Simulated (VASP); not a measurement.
Crystal: LiZn3F2.

```
CELL_PARAMETERS angstrom
3.04921 1.76046 2.48967
-3.04921 1.76046 2.48967
0.00000 -3.52092 2.48967
ATOMIC_POSITIONS crystal
Li 0.00000 0.00000 0.00000
Zn 0.50000 0.50000 0.00000
Zn 0.50000 0.00000 0.50000
Zn 0.00000 0.50000 0.50000
F 0.75000 0.75000 0.75000
F 0.25000 0.25000 0.25000
```

* Program: VASP 6.6.1
* Task: relaxation of cell and atoms
* Functional: PBE
* Potentials or basis: VASP PAW PBE potentials, release 64 (Li_sv, Zn, F_h)
* Cutoff: 1350 eV
* k mesh: 4 × 4 × 4
* Occupations: gaussian, width 0.1 eV
* Spin: no spin polarisation

At the start: pressure 25.9 GPa; volume 13.36 Å³/atom.

Task: How do energy, volume and symmetry change on relaxing?

Result: Over 18 steps the energy falls by 522.3 meV/atom and the volume is 18.48 Å³/atom (+38.3 %); space group R-3m (No. 166, to 0.1 Å) before and after.

Step by step:
```tsv
step	energy change (eV)	largest force (eV/Å)	pressure (GPa)	volume (Å³)
1	0.0000	3.0196	25.89	80.19
2	-2.7880	0.6802	1.83	107.60
3	-2.9012	0.4198	0.30	113.23
4	-2.9279	0.0385	-1.47	125.00
5	-2.9436	0.1167	-1.01	120.79
6	-2.9438	0.1492	-0.85	119.88
7	-2.9784	0.1646	-0.24	118.02
8	-2.9833	0.3319	0.07	117.19
9	-2.9981	0.2940	0.07	116.91
10	-3.0366	0.2051	0.15	116.00
11	-3.0947	0.0925	0.17	113.95
12	-3.1200	0.0577	0.27	108.80
13	-3.1276	0.1101	0.31	111.51
14	-3.1324	0.0792	0.29	110.68
15	-3.1326	0.0513	0.29	110.01
16	-3.1330	0.0605	0.29	110.20
17	-3.1241	0.2414	-0.73	113.08
18	-3.1339	0.0173	0.03	110.87
```

Final structure:
```xyz
6
Lattice="3.8666 2.2324 2.1407 -3.8666 2.2324 2.1407 0.0000 -4.4648 2.1407" Properties=species:S:1:pos:R:3 pbc="T T T"
Li    0.0000    0.0000    0.0000
Zn    0.0000    2.2324    2.1407
Zn    1.9333   -1.1162    2.1407
Zn   -1.9333   -1.1162    2.1407
F     0.0000    0.0000    4.7188
F     0.0000    0.0000    1.7032
```

Caveat: the k points lie up to 0.34 Å⁻¹ apart in the final cell, too coarse for converged energies and pressures of a metal; the volume moved by over 15 % at a fixed basis, so the end points are rough.

Run time: the PBE cell relaxation behind this (6 atoms in its input) took 22 min on one MPI rank of Intel Xeon 6975P-C (Granite Rapids). Launch command: `mpirun -np 1 vasp_std > vasp.out`. The host was shared with other jobs, which can slow a run.
